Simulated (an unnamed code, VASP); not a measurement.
# LiHF2 in VASP and in the unnamed code

```
Li H F
1.0
     2.48604   -1.44225   -0.23747
     2.48604    1.44225   -0.23747
    -2.85763    0.00000    4.62221
Li H F
1 1 2
Direct
  0.00000 0.00000 0.00000
  0.00000 0.00000 0.50000
  0.17721 0.17721 0.76241
  0.82279 0.82279 0.23759
```

Alike in both runs: functional LDA; k mesh 10 × 10 × 6; occupations gaussian, width 0.02 eV; no spin polarisation.

The unnamed code relaxed the structure, and its values are those at the end. VASP's run is a single point on that final structure, the one shown.

|  | VASP | unnamed code |
| --- | --- | --- |
| version | VASP 6.6.1 | unnamed code |
| potentials or method | VASP PAW LDA potentials, release 64 (Li_sv, H, F), cutoff 520 eV | scalar-relativistic, plane waves, PAW |
| valence electrons in the cell | 18 | 18 |

```tsv
	VASP	unnamed code	unnamed code less VASP
gap on the k mesh at the Fermi level (eV)	8.22	8.26	+0.038
least direct gap on the mesh (eV)	8.44	8.48	+0.038
rms of the force components (eV/Å)	0.039	0.000	-0.0390
```

LDA's correlation is that of Perdew and Zunger in VASP and of Perdew and Wang (1992) in the unnamed code.

Noted on VASP's run: the cutoff is short for stress, so the pressure is rough.
